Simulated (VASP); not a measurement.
Wanted: the native input for a VASP 6.6.1 run.

* Task: single point
* Functional: PBEsol
* Potentials or basis: VASP PAW PBE potentials, release 64 (Ta_pv, O)
* Cutoff: 520 eV
* k mesh: 1 × 1 × 1
* Occupations: fermi-dirac, width 0.01 eV
* Spin: no spin polarisation
* Dipole correction: no
* Further INCAR settings: ALGO = Normal; EDIFF = 1e-06; NBANDS = 120

The structure of Ta8O19 (a cell with a defect) lies in POSCAR:

```
Ta8O19
1.0
    0.0000000000     11.9846651800      3.5696847700
    5.7020527300      0.0000000000      3.5696847700
    5.7020527300     11.9846651800      0.0000000000
Ta O
8 19
Direct
    0.1377247008      0.3489807402      0.7110082298
    0.6122027455      0.8405367355      0.2395130802
    0.3797423002      0.2038081067      0.7470391157
    0.8784323875      0.6651170728      0.2736173188
    0.2580412151      0.1726660039      0.3987578595
    0.7736411004      0.7011849247      0.8825591106
    0.2146213770      0.2981166147      0.1292424638
    0.7050616559      0.8130046018      0.6376731438
    0.3450101684      0.4829450126      0.6167298408
    0.8236261153      0.1281688523      0.0036445552
    0.1514044991      0.9036023832      0.9785154274
    0.6857918215      0.3774790958      0.4315560392
    0.4868768787      0.4698725880      0.1508529941
    0.9448253124      0.0207703135      0.7088707819
    0.0146259410      0.9923414053      0.3304604622
    0.5155551094      0.4979167328      0.8619880887
    0.3727397080     -0.0628868578      0.3651304676
    0.9818868128      0.5558301997      0.7536597951
    0.0455715036      0.4823574653      0.2380292436
    0.5379142593      1.0003644275      0.7211112349
    0.2824257950      0.2470108701      0.5142062224
    0.6903149758      0.6920059623      0.1000794873
    0.2799616268      0.3056965292      0.9244597553
    0.7291613078      0.7161850833      0.4961919898
    0.7345878690      0.8016390959      0.2706735062
    0.2147386433      0.2021743605      0.2886076671
    0.7645806421      0.7898849081      0.7357258521
```

The input as run:

INCAR

```
PREC = Accurate
ENCUT = 520
EDIFF = 1E-6
ISMEAR = -1
SIGMA = 0.01
LREAL = F
LASPH = T
NELM = 120
ALGO = Normal
ISIF = 2
LWAVE = F
LCHARG = F
GGA = PS
NBANDS = 120
GGA_COMPAT = F
```

KPOINTS

```
Automatic mesh
0
Gamma
  1 1 1
```

Potentials or basis: VASP PAW PBE potentials, release 64 (Ta_pv, O).

Run with:

```bash
$ cat potpaw_PBE.64/Ta_pv/POTCAR potpaw_PBE.64/O/POTCAR > POTCAR
$ mpirun -np 1 vasp_gam > vasp.out
```

Results of the run:

* Pressure: 1.4 GPa
* Largest force: 0.225 eV/Å

Caveat: the k points lie up to 1.07 Å⁻¹ apart, too coarse for converged energies, forces and pressures; the PAW data sets were made with another functional, which shifts forces and pressure a little.

It took 3 min on 1 thread of Intel Xeon 8481C (shared host), peak memory 0.88 GiB.
